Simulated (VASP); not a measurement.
A run of VASP 6.6.1 is set up as follows.

Contents of INCAR:

```
SYSTEM = SmZn3I2
PREC = Accurate
ENCUT = 500
EDIFF = 1E-6
ISMEAR = 0
SIGMA = 0.2
LREAL = .FALSE.
LASPH = .TRUE.
NELM = 200
ALGO = Normal
ISIF = 2
LWAVE = .FALSE.
LCHARG = .TRUE.
GGA = PE
LELF = .TRUE.
LVHAR = .TRUE.
NBANDS = 40
GGA_COMPAT = .FALSE.
LMAXMIX = 6
```

File KPOINTS:

```
regular mesh
0
G
  4 4 2
  0 0 0
```

Contents of POSCAR:

```
SmZn3I2
1.0
    5.3264813838      0.0000000000      0.0000000000
    0.0000000000      5.3264813838      0.0000000000
    0.0000000000      0.0000000000      6.9142004144
Sm Zn I
1 3 2
Direct
    0.0000000000      0.0000000000      1.0977578903
    0.5000000000      0.0000000000      0.3867658526
    0.0000000000      0.5000000000      0.3867658526
    0.0000000000      0.0000000000      0.5019585689
    0.5000000000      0.0000000000      0.8534529028
    0.0000000000      0.5000000000      0.8534529028
```

Potentials or basis: VASP PAW PBE potentials, release 64 (Sm_3, Zn, I), 4f in core.

The run is started by

```bash
$ cat potpaw_PBE.64/Sm_3/POTCAR potpaw_PBE.64/Zn/POTCAR potpaw_PBE.64/I/POTCAR > POTCAR
$ mpirun -np 1 vasp_std > vasp.out
```

Question: Estimate the largest force.

Answer: 0.036 eV/Å.

Question: What does it give for the band gap on the k mesh?

Answer: Zero (an odd number of electrons rules out a gap without spin polarisation).

Question: Estimate the pressure.

Answer: 0.2 GPa.

Forces in eV/Å, atoms in the order of the input:
```
Sm   0.000  0.000  0.014
Zn   0.000  0.000  0.027
Zn   0.000  0.000  0.027
Zn   0.000  0.000 -0.036
I    0.000  0.000 -0.016
I    0.000  0.000 -0.016
```

Caveat: the k points lie up to 0.45 Å⁻¹ apart, too coarse for converged energies and pressures of a metal; spin-orbit coupling is left out, which moves the levels of the heavy elements; the 4f electrons are frozen in the core, so they carry no moment and show no levels; an odd number of electrons without spin polarisation forces a metal; a magnetic or distorted state may lie lower; the run has no spin polarisation. Spin polarisation is off, so any magnetic state and its effect on volume and gap are missing.

Run time: the PBE single point behind this (6 atoms in its input) took 53 s (wall time) on one MPI rank of AMD EPYC 9R45 (Zen 5). The host was shared with other jobs, which can slow a run.
